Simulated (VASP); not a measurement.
# PbS (Immm) in VASP: a series of runs

The runs below take PbS through single point, with PBE.

All numbers are computed with VASP 6.6.1; they aren't measurements. Logs are shortened: lines on timing, memory, paths and dates and some standing lists are left out, and cuts for length are marked.

**1. The cell of the first run**

The structure is orthorhombic, space group Immm (No. 71). Conventional cell: a = 4.206 Å, b = 4.267 Å, c = 6.016 Å, α = 90.00°, β = 90.00°, γ = 90.00°. Within 3.9 Å of Pb (site symmetry mmm) lie 6 S at 3.00 to 3.01 Å. S (site symmetry mmm) has 6 Pb at 3.00 to 3.01 Å within 3.9 Å.

**2. Single point, PBE (strained cell)**

File INCAR:

```
PREC     = Accurate       # precision mode
ENCUT    = 500            # plane-wave cutoff, eV
EDIFF    = 1E-6           # SCF threshold, eV
ISMEAR   = 0              # smearing method
SIGMA    = 0.02           # smearing width, eV
LREAL    = False          # projectors in reciprocal space
LASPH    = True           # aspherical terms in the spheres
NELM     = 120            # most SCF steps
ALGO     = Normal         # electronic algorithm
ISIF     = 2              # what is computed and relaxed
LWAVE    = False          # write WAVECAR
LCHARG   = False          # write CHGCAR
GGA      = PE             # functional
NBANDS   = 17             # bands
GGA_COMPAT= False
```

File KPOINTS:

```
regular mesh
0
Gamma
  8 8 8
```

File POSCAR:

```
PbS
1.0
   -0.0212576960      2.9956899472      3.0082056138
    2.9956899472     -0.0212576960      3.0082056138
    2.9744322512      2.9744322512      0.0000000000
Pb S
1 1
Direct
    0.0000000000      0.0000000000      0.0000000000
    0.5000000000      0.5000000000      0.5000000000
```

Potentials or basis: VASP PAW PBE potentials, release 64 (Pb_d, S).

The run is started by

```sh
> cat potpaw_PBE.64/Pb_d/POTCAR potpaw_PBE.64/S/POTCAR > POTCAR
> mpirun -np 1 vasp_std > vasp.out
```

OUTCAR:

```text
PREC = Accurate
   ENCUT = 500
   EDIFF = 1E-6
   ISMEAR = 0
   LREAL = False
   LASPH = True
   NELM = 120
   ISIF = 2
   GGA = PE

 ion  position               nearest neighbor table
   1  0.000  0.000  0.000-   2 3.00   2 3.00   2 3.00   2 3.00   2 3.01   2 3.01
   2  0.500  0.500  0.500-   1 3.00   1 3.00   1 3.00   1 3.00   1 3.01   1 3.01

  LATTYP: Found a body centered orthorhombic cell.
 ALAT       =     4.2064824300
 B/A-ratio  =     1.0142936159
 C/A-ratio  =     1.4302713319

  Lattice vectors:

 A1 = (   0.0212576960,  -2.9956899472,  -3.0082056138)
 A2 = (  -0.0212576960,   2.9956899472,  -3.0082056138)
 A3 = (   2.9956899472,  -0.0212576960,   3.0082056138)

Analysis of symmetry for initial positions (statically):
=====================================================================
 Subroutine PRICEL returns:
 Original cell was already a primitive cell.

 Routine SETGRP: Setting up the symmetry group for a
 body centered orthorhombic supercell.

 Subroutine GETGRP returns: Found  8 space group operations
 (whereof  8 operations were pure point group operations)
 out of a pool of  8 trial point group operations.

The static configuration has the point symmetry D_2h.

Analysis of symmetry for dynamics (positions and initial velocities):
=====================================================================
 Subroutine PRICEL returns:
 Original cell was already a primitive cell.

 Routine SETGRP: Setting up the symmetry group for a
 body centered orthorhombic supercell.

 Subroutine GETGRP returns: Found  8 space group operations
 (whereof  8 operations were pure point group operations)
 out of a pool of  8 trial point group operations.

The dynamic configuration has the point symmetry D_2h.

 Subroutine INISYM returns: Found  8 space group operations
 (whereof  8 operations are pure point group operations),
 and found     1 'primitive' translations

----------------------------------------------------------------------------------------

                                     Primitive cell

  volume of cell :      53.9895

  direct lattice vectors                    reciprocal lattice vectors
    -0.021257696  2.995689947  3.008205614    -0.165730420  0.165730420  0.166212043
     2.995689947 -0.021257696  3.008205614     0.165730420 -0.165730420  0.166212043
[... 81 lines left out ...]
   LSORBIT =      F    spin-orbit coupling
   LASPH  =      T    aspherical Exc in radial PAW
   ENCUT  =  500.0 eV  36.75 Ry    6.06 a.u.   7.74  7.74  7.67*2*pi/ulx,y,z
   NELM   =    120;   NELMIN=  2; NELMDL= -5     # of ELM steps
   EDIFF  = 0.1E-05   stopping-criterion for ELM
   LREAL  =      F    real-space projection
   EDIFFG = 0.1E-04   stopping-criterion for IOM
   NSW    =      0    number of steps for IOM
   IBRION =     -1    ionic relax: 0-MD 1-quasi-New 2-CG
   NFREE  =      0    steps in history (QN), initial steepest desc. (CG)
   ISIF   =      2    stress and relaxation
   ISYM   =      2    0-nonsym 1-usesym 2-fastsym
   POTIM  = 0.5000    time-step for ionic-motion
   TEBEG  =    0.0;   TEEND  =   0.0 temperature during run
   PSTRESS=    0.0 pullay stress
   NELECT =      20.0000    total number of electrons
   NUPDOWN=      -1.0000    fix difference up-down
   EMIN   =  10.00;   EMAX   =-10.00  energy-range for DOS
   EFERMI =   0.00;   METHOD = LEGACY
   ISMEAR =     0;   SIGMA  =   0.02  broadening in eV -4-tet -1-fermi 0-gaus
   EFERMI_NEDOS =   21; number of points for ismear=-14 and -15
   IALGO  =     38    algorithm
   IMIX   =      4    mixing-type and parameters
     AMIX     =   0.40;   BMIX     =  1.00
     AMIX_MAG =   1.60;   BMIX_MAG =  1.00
  volume/ion in A,a.u.               =      26.99       182.17
  Fermi-wavevector in a.u.,A,eV,Ry     =   1.175750  2.221846 18.808536  1.382388
  Thomas-Fermi vector in A             =   2.312126
   LORBIT       =      0    0 simple, 1 ext, 2 COOP (PROOUT), +10 PAW based schemes
   GGA     = PE    functional components
   LHFCALC =     F    Hartree Fock is set to
   AEXX    =    0.0000 exact exchange contribution
   IVDW    =     0    specifies the selected vdW correction
   LEPSILON=     F    determine dielectric tensor
   LRPA    =     F    only Hartree local field effects (RPA)
 non-spin polarized calculation
 Gauss-broadening in eV      SIGMA  =   0.02
  energy-cutoff  :      500.00
  volume of cell :       53.99
 maximum number of plane-waves:      1387
   NGX = 15   NGY = 15   NGZ = 15

 number of electron      20.0000002 magnetization

 Free energy of the ion-electron system (eV)
  ---------------------------------------------------
  ext. energy  EPLUGINS =         0.00000000
  ---------------------------------------------------
  free energy    TOTEN  =        -8.76878293 eV

  energy without entropy =       -8.76878293  energy(sigma->0) =       -8.76878293

 E-fermi :   5.4726     XC(G=0):  -9.5222

 val. band max:        5.3711386654   @ k =   0.5000   0.0000   0.0000
 cond. band min:       5.7917731882   @ k =   0.0000   0.0000   0.5000
 fundamental gap:      0.4206345227
 Fermi energy:         5.4726487930

 k-point     1 :       0.0000    0.0000    0.0000
  band No.  band energies     occupation
      1     -11.3951      2.00000
      2     -11.3942      2.00000
      3     -11.3934      2.00000
      4     -11.3771      2.00000
      5     -11.3750      2.00000
      6      -7.9149      2.00000
[... 457 lines left out ...]
      4     -11.3770      2.00000
      5     -11.3640      2.00000
      6      -7.4687      2.00000
[... 9 lines left out ...]
     16      14.0801      0.00000
     17      15.8369      0.00000

 [... further k-points ...]

------------------------ aborting loop because EDIFF is reached ----------------------------------------

  FORCE on cell =-STRESS in cart. coord.  units (eV):
  Direction    XX          YY          ZZ          XY          YZ          ZX
  --------------------------------------------------------------------------------------
  -------------------------------------------------------------------------------------
  Total        0.1047437      0.1047437     -0.0510760      0.0963870      0.0000000      0.0000000
  in kB        3.1083443      3.1083443     -1.5157160      2.8603543      0.0000000      0.0000000
  external PRESSURE =       1.5669909 kB  Pullay stress =       0.0000000 kB

 VOLUME and BASIS-vectors are now :
 -----------------------------------------------------------------------------
  energy-cutoff  :      500.00
  volume of cell :       53.99
      direct lattice vectors                 reciprocal lattice vectors
    -0.021257696  2.995689947  3.008205614    -0.165730420  0.165730420  0.166212043
     2.995689947 -0.021257696  3.008205614     0.165730420 -0.165730420  0.166212043
     2.974432251  2.974432251  0.000000000     0.168099307  0.168099307 -0.166212043

 POSITION                                       TOTAL-FORCE (eV/Angst)
 -----------------------------------------------------------------------------------
      0.00000      0.00000      0.00000         0.000000      0.000000      0.000000
      2.97443      2.97443      3.00821         0.000000     -0.000000      0.000000
 -----------------------------------------------------------------------------------
    total drift:                                0.000000     -0.000000     -0.000000

  FREE ENERGIE OF THE ION-ELECTRON SYSTEM (eV)
  ---------------------------------------------------
  free  energy   TOTEN  =        -8.7687829278 eV

  energy  without entropy=       -8.7687829278  energy(sigma->0) =       -8.76878293
```

OSZICAR:

```text
N       E                     dE             d eps       ncg     rms          rms(c)
DAV:   1     0.158241750706E+03    0.15824E+03   -0.94684E+03  3238   0.119E+03
DAV:   2     0.327082179567E+01   -0.15497E+03   -0.14917E+03  3435   0.310E+02
DAV:   3    -0.896796820719E+01   -0.12239E+02   -0.12148E+02  4277   0.924E+01
DAV:   4    -0.927177022161E+01   -0.30380E+00   -0.30349E+00  4094   0.159E+01
DAV:   5    -0.928242787225E+01   -0.10658E-01   -0.10657E-01  4737   0.292E+00    0.440E+00
DAV:   6    -0.876383827837E+01    0.51859E+00   -0.15089E+00  5044   0.801E+00    0.308E+00
DAV:   7    -0.876534876894E+01   -0.15105E-02   -0.14549E-01  3835   0.188E+00    0.182E+00
DAV:   8    -0.876921444127E+01   -0.38657E-02   -0.17904E-02  3799   0.140E+00    0.344E-01
DAV:   9    -0.876855505248E+01    0.65939E-03   -0.40056E-03  5090   0.531E-01    0.904E-02
DAV:  10    -0.876877681414E+01   -0.22176E-03   -0.41502E-04  3650   0.115E-01    0.675E-02
DAV:  11    -0.876878196692E+01   -0.51528E-05   -0.60575E-05  4520   0.838E-02    0.148E-02
DAV:  12    -0.876878292776E+01   -0.96084E-06   -0.43012E-06  4138   0.214E-02
   1 F= -.87687829E+01 E0= -.87687829E+01  d E =-.286060E-15
```

Wall time 58 s (1 thread of Intel Xeon (Emerald Rapids), shared host); peak memory 0.23 GiB.

What came out:

```yaml
Free_energy: -8.7688 eV
Pressure: 0.2 GPa
Band_gap_on_the_k_mesh: 0.42 eV (least direct gap 0.47 eV)
```

Caveat: the cell differs from its parent crystal (strained cell); spin-orbit coupling is left out, which moves the levels of the heavy elements. A k mesh can miss the band edges.

**3. Single point, PBE**

File INCAR:

```
ALGO     = Normal         # electronic algorithm
EDIFF    = 1E-6           # SCF threshold, eV
ENCUT    = 500            # plane-wave cutoff, eV
GGA      = PE             # functional
GGA_COMPAT= False        
ISIF     = 2              # what is computed and relaxed
ISMEAR   = 0              # smearing method
LASPH    = True           # aspherical terms in the spheres
LCHARG   = False          # write CHGCAR
LREAL    = False          # projectors in reciprocal space
LWAVE    = False          # write WAVECAR
NBANDS   = 17             # bands
NELM     = 120            # most SCF steps
PREC     = Accurate       # precision mode
SIGMA    = 0.01           # smearing width, eV
```

File KPOINTS:

```
k-points
0
Gamma
  8 8 8
```

File POSCAR:

```
PbS
1.0
   -0.0232202096      2.9976524608      3.0060550931
    2.9976524608     -0.0232202096      3.0060550931
    2.9744322512      2.9744322512      0.0000000000
Pb S
1 1
Direct
    0.0000000000      0.0000000000      0.0000000000
    0.5000000000      0.5000000000      0.5000000000
```

Potentials or basis: VASP PAW PBE potentials, release 64 (Pb_d, S).

The run is started by

```sh
> cat potpaw_PBE.64/Pb_d/POTCAR potpaw_PBE.64/S/POTCAR > POTCAR
> mpirun -np 1 vasp_std > vasp.out
```

OUTCAR:

```text
EDIFF = 1E-6
   ENCUT = 500
   GGA = PE
   ISIF = 2
   ISMEAR = 0
   LASPH = True
   LREAL = False
   NELM = 120
   PREC = Accurate

 ion  position               nearest neighbor table
   1  0.000  0.000  0.000-   2 3.00   2 3.00   2 3.00   2 3.00   2 3.01   2 3.01
   2  0.500  0.500  0.500-   1 3.00   1 3.00   1 3.00   1 3.00   1 3.01   1 3.01

  LATTYP: Found a body centered orthorhombic cell.
 ALAT       =     4.2064824300
 B/A-ratio  =     1.0156132046
 C/A-ratio  =     1.4292488525

  Lattice vectors:

 A1 = (   0.0232202096,  -2.9976524608,  -3.0060550931)
 A2 = (  -0.0232202096,   2.9976524608,  -3.0060550931)
 A3 = (   2.9976524608,  -0.0232202096,   3.0060550931)

Analysis of symmetry for initial positions (statically):
=====================================================================
 Subroutine PRICEL returns:
 Original cell was already a primitive cell.

 Routine SETGRP: Setting up the symmetry group for a
 body centered orthorhombic supercell.

 Subroutine GETGRP returns: Found  8 space group operations
 (whereof  8 operations were pure point group operations)
 out of a pool of  8 trial point group operations.

The static configuration has the point symmetry D_2h.
[... 160 lines left out ...]

 E-fermi :   5.4632     XC(G=0):  -9.5196

 val. band max:        5.3649899937   @ k =   0.5000   0.0000   0.0000
 cond. band min:       5.7819665840   @ k =   0.0000   0.0000   0.5000
 fundamental gap:      0.4169765904
 Fermi energy:         5.4632185557

 k-point     1 :       0.0000    0.0000    0.0000
  band No.  band energies     occupation
      1     -11.4021      2.00000
      2     -11.4017      2.00000
      3     -11.4002      2.00000
      4     -11.3835      2.00000
      5     -11.3825      2.00000
      6      -7.9173      2.00000
[... 457 lines left out ...]
      4     -11.3841      2.00000
      5     -11.3709      2.00000
      6      -7.4722      2.00000
[... 9 lines left out ...]
     16      14.0717      0.00000
     17      15.8458      0.00000

 [... further k-points ...]

------------------------ aborting loop because EDIFF is reached ----------------------------------------

  FORCE on cell =-STRESS in cart. coord.  units (eV):
  Direction    XX          YY          ZZ          XY          YZ          ZX
  --------------------------------------------------------------------------------------
  -------------------------------------------------------------------------------------
  Total        0.0827087      0.0827087     -0.0227917      0.1052266      0.0000000      0.0000000
  in kB        2.4530053      2.4530053     -0.6759646      3.1208479      0.0000000      0.0000000
  external PRESSURE =       1.4100153 kB  Pullay stress =       0.0000000 kB

 VOLUME and BASIS-vectors are now :
 -----------------------------------------------------------------------------
  energy-cutoff  :      500.00
  volume of cell :       54.02
      direct lattice vectors                 reciprocal lattice vectors
    -0.023220210  2.997652461  3.006055093    -0.165515086  0.165515086  0.166330950
     2.997652461 -0.023220210  3.006055093     0.165515086 -0.165515086  0.166330950
     2.974432251  2.974432251  0.000000000     0.168099307  0.168099307 -0.166330950

 POSITION                                       TOTAL-FORCE (eV/Angst)
 -----------------------------------------------------------------------------------
      0.00000      0.00000      0.00000         0.000000     -0.000000      0.000000
      2.97443      2.97443      3.00606         0.000000      0.000000     -0.000000
 -----------------------------------------------------------------------------------
    total drift:                                0.000000     -0.000000     -0.000000

  FREE ENERGIE OF THE ION-ELECTRON SYSTEM (eV)
  ---------------------------------------------------
  free  energy   TOTEN  =        -8.7688150490 eV

  energy  without entropy=       -8.7688150490  energy(sigma->0) =       -8.76881505
```

stdout:

```text
POSCAR found type information on POSCAR PbS
 POSCAR found :  2 types and       2 ions
 scaLAPACK will be used
 LDA part: xc-table for (Slater+PW92), standard interpolation
 POSCAR, INCAR and KPOINTS ok, starting setup
 FFT: planning ... GRIDC
 FFT: planning ... GRID_SOFT
 FFT: planning ... GRID
 WAVECAR not read
 entering main loop
```

It took 33 s on 1 thread of Intel Xeon (Emerald Rapids), shared host; peak memory 0.23 GiB.

What came out:

```
Free energy            : -8.7688 eV
Pressure               : 0.1 GPa
Band gap on the k mesh : 0.42 eV (least direct gap 0.48 eV)
```

Caveat: spin-orbit coupling is left out, which moves the levels of the heavy elements. A k mesh can miss the band edges.

**4. Single point, PBE (strained cell)**

File INCAR:

```
PREC = Accurate
ENCUT = 500
EDIFF = 1E-6
ISMEAR = 0
SIGMA = 0.02
LREAL = False
LASPH = True
NELM = 120
ALGO = Normal
ISIF = 2
LWAVE = False
LCHARG = False
GGA = PE
NBANDS = 17
GGA_COMPAT = False
```

File KPOINTS:

```
regular mesh
0
Gamma
  8 8 8
```

File POSCAR:

```
PbS
1.0
   -0.0187779814      2.9932102326      3.0119882140
    2.9932102326     -0.0187779814      3.0119882140
    2.9744322512      2.9744322512      0.0000000000
Pb S
1 1
Direct
    0.0000000000      0.0000000000      0.0000000000
    0.5000000000      0.5000000000      0.5000000000
```

The run is started by

```sh
> cat potpaw_PBE.64/Pb_d/POTCAR potpaw_PBE.64/S/POTCAR > POTCAR
> mpirun -np 1 vasp_std > vasp.out
```

Run time: 58 s. Hardware: 1 thread of Intel Xeon (Emerald Rapids), shared host; peak memory 0.23 GiB.

It converged, with:

```
Free energy            : -8.7686 eV
Pressure               : 0.2 GPa
Band gap on the k mesh : 0.43 eV (least direct gap 0.47 eV)
```

Stress tensor (GPa, compression positive):
```
 0.41  0.25  0.00
 0.25  0.41  0.00
 0.00  0.00 -0.28
```

Levels at points of the mesh, in eV from the valence-band top:
```
           k point  band 8  band 9  band 10  band 11  band 12  band 13
(0.00, 0.00, 0.00)   -2.06   -1.97    -1.96     5.03     5.16     5.17
(0.50, 0.00, 0.00)   -1.64   -1.60     0.00     0.49     2.04     2.12
(0.50, 0.50, 0.00)   -4.89   -3.26    -3.15     4.04     5.42     5.58
(0.00, 0.00, 0.50)   -1.65   -1.64    -0.05     0.43     2.01     2.01
(0.50, 0.00, 0.50)   -4.90   -3.25    -3.19     4.01     5.46     5.49
```

Caveat: the cell differs from its parent crystal (strained cell); spin-orbit coupling is left out, which moves the levels of the heavy elements.

**5. Summary**

```csv
cell,smearing,gap on the mesh (eV),pressure (GPa)
"a = 4.245, b = 4.245, c = 4.206 Å, angles 60.3°, 2 atoms",gaussian 0.02 eV,0.42,0.2
"a = 4.245, b = 4.245, c = 4.206 Å, angles 60.3, 60.3, 60.4°, 2 atoms",gaussian 0.01 eV,0.42,0.1
"a = 4.246, b = 4.246, c = 4.206 Å, angles 60.3, 60.3, 60.2°, 2 atoms",gaussian 0.02 eV,0.43,0.2
```

Alike in all rows: task single point; level PBE; potentials or basis VASP PAW PBE potentials, release 64 (Pb_d, S); no spin polarisation; k mesh 8 × 8 × 8; cutoff (eV) 500.

Caveats: spin-orbit coupling is left out, which moves the levels of the heavy elements.

Absolute energies hang on the potentials; compare differences alone.
